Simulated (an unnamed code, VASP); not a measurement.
**Two plane-wave programs on KRb2**

```xyz
3
Lattice="3.3425 0.0000 0.0000 -1.6713 2.8947 0.0000 0.0000 0.0000 16.7817" Properties=species:S:1:pos:R:3 pbc="T T T"
K     0.0000    0.0000    0.0000
Rb    0.0000    1.9298    1.6746
Rb    0.0000    1.9298   15.1071
```

Change from the starting cell: species swapped into the WSe2 type (P-6m2, No. 187).

Alike in both runs: task relaxation of cell and atoms; functional PBE; k mesh 6 × 6 × 1; occupations gaussian, width 0.1 eV; no spin polarisation.

```csv
,VASP,unnamed code
version,VASP 6.6.1,unnamed code
potentials or method,"VASP PAW PBE potentials, release 64 (K_sv, Rb_sv)","scalar-relativistic, plane waves, PAW"
plane-wave cutoff (eV),600,420
valence electrons in the cell,27,27
```

VASP gave:

| Quantity | Value |
| --- | --- |
| gap on the k mesh at the Fermi level, each at its own relaxed structure (eV) | none |
| relaxed volume (Å³/atom) | 204.31 |
| relaxed length of the cell vector where the two differ most in proportion (Å) | 29.584 |

Q: Which values does the unnamed code return?

A: gap on the k mesh at the Fermi level, each at its own relaxed structure (eV): none; relaxed volume (Å³/atom): 112.21; relaxed length of the cell vector where the two differ most in proportion (Å): 16.843.

A gap of «none» marks a metal or a gap that the smearing closes. One of these differences is far larger than is usual between the two programs; its cause wasn't traced.

The k mesh is coarse, so the values compare programs but aren't converged. Noted on VASP's run: the volume moved by over 15 %.

Wall times: PBE cell relaxation in the unnamed code, 72 s on one thread of Intel Xeon Platinum 8175M (Skylake/Cascade Lake). The hosts were shared, and the unnamed code was a development build.
